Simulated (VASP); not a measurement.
## KNaRhF6 (a cell with a defect): single point with PBEsol

System: KNaRhF6 (a cell with a defect).

```
K F Rh Na
1.0
     0.00000    4.21121    4.21121
     4.21121    0.00000    4.21121
     4.21121    4.21121    0.00000
K F Rh Na
1 6 1 1
Direct
  0.99950 0.99914 0.50058
  0.74545 0.25206 0.20318
  0.25177 0.74505 0.20376
  0.25332 0.74626 0.79812
  0.74699 0.25327 0.79750
  0.22486 0.22406 0.77678
  0.77386 0.77429 0.22450
  0.99938 0.99917 0.00063
  0.49961 0.49922 0.50045
```

```yaml
Program: VASP 6.6.1
Task: single point
Functional: PBEsol
Potentials_or_basis: VASP PAW PBE potentials, release 64 (K_sv, F, Rh_sv_GW, Na_sv)
Cutoff: 840 eV
k_mesh: 3 × 3 × 3
Occupations: fermi-dirac, width 0.05 eV
Spin: no spin polarisation
Dipole_correction: no
Further_INCAR_settings: ALGO = Normal; EDIFF = 1e-06; NBANDS = 48
```

The pressure is 3.8 GPa. The largest force is 0.069 eV/Å and the band gap on the k mesh is zero (an odd number of electrons rules out a gap without spin polarisation).

Forces on the atoms (eV/Å):
```
K    0.002 -0.001  0.001
F    0.045 -0.044 -0.003
F   -0.055  0.042 -0.003
F   -0.046  0.045  0.003
F    0.053 -0.042  0.003
F    0.002  0.002  0.061
F   -0.002 -0.002 -0.058
Rh   0.000  0.000  0.000
Na   0.001 -0.001 -0.003
```

Stress tensor (GPa, compression positive):
```
 6.61  2.92  0.01
 2.92  6.56  0.01
 0.01  0.01 -1.64
```

Levels at points of the mesh, in eV from the Fermi level:
```
           k point  band 35  band 36  band 37  band 38  band 39  band 40  band 41  band 42  band 43  band 44
(0.00, 0.00, 0.00)    -2.10    -1.93    -0.38    -0.22    -0.17     2.70     2.92     5.26     9.21     9.34
```

Run time: 3.1 min on 1 thread of Intel(R) Xeon(R) 6975P-C (Granite Rapids) (shared host), peak memory 0.58 GiB.

Caveat: the k points lie up to 0.43 Å⁻¹ apart, too coarse for converged energies and pressures of a metal; the PAW data sets were made with another functional, which shifts forces and pressure a little; an odd number of electrons without spin polarisation forces a metal; a magnetic or distorted state may lie lower.
